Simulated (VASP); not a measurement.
Slab: GeSO, a slab with vacuum.

```xyz
3
Lattice="3.1581 0.0000 0.0000 -1.5791 2.7350 0.0000 0.0000 0.0000 28.6527" Properties=species:S:1:pos:R:3 pbc="T T T"
Ge    0.0000    0.0000    9.1695
O     0.0000    1.8234   10.0763
S     1.5791    0.9117    7.7542
```

Base run:

- Program: VASP 6.6.1
- Functional: r2SCAN
- Potentials or basis: VASP PAW PBE potentials, release 64 (Ge_d, O, S)
- Cutoff: 520 eV
- k mesh: 12 × 12 × 1
- Occupations: gaussian, width 0.01 eV
- Spin: no spin polarisation

Its results: band gap on the k mesh 1.03 eV, direct; largest force 0.038 eV/Å.

Question: The run is repeated on the same cell with these changes: functional from r2SCAN to PBE. What comes out?

Answer: Band gap on the k mesh 0.66 eV, direct; largest force 0.457 eV/Å.

r2SCAN gives the wider gap, since meta-GGAs in the generalised Kohn-Sham scheme recover part of the derivative discontinuity.

Caveats: the PAW data sets were made with another functional, which shifts forces and pressure a little (some runs).

A k mesh can miss the band edges.

Wall times with 3 atoms in the input: PBE single point, 1.8 min; r2SCAN single point, 6.3 min. They ran on one MPI rank of Intel Xeon Platinum 8488C (Sapphire Rapids). Launch command: `mpirun -np 1 vasp_std > vasp.out`. Each time covers all that its run computed. The hosts were shared, so the times are rough.
